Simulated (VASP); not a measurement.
ZnSe, 2 atoms in the cell. The cell holds a slab with vacuum, 2 atoms: a = 4.007 Å, b = 4.007 Å, c = 28.000 Å, α = 90.00°, β = 90.00°, γ = 120.00°. 

```yaml
Program: VASP 6.6.1
Task: single point
Functional: PBE
Dispersion: D3(BJ)
Potentials_or_basis: VASP PAW PBE potentials, release 64 (Zn, Se)
Cutoff: 400 eV
k_mesh: 9 × 9 × 1
Occupations: gaussian, width 0.02 eV
Spin: no spin polarisation
Dipole_correction: yes
Further_INCAR_settings: ALGO = Normal; EDIFF = 1e-06; NBANDS = 16; NELMDL = -8
```

Potentials or basis: VASP PAW PBE potentials, release 64 (Zn, Se).

Command:

```console
$ cat potpaw_PBE.64/Zn/POTCAR potpaw_PBE.64/Se/POTCAR > POTCAR
$ mpirun -np 1 vasp_std > vasp.out
```

Hardware: 1 thread of AMD EPYC (Zen 3) (shared host).

Q: How long does it take, and how much memory?

A: Wall time 100 s on 1 thread of AMD EPYC (Zen 3) (shared host), peak memory 0.37 GiB. Counts: scf iterations 24, k points 12.
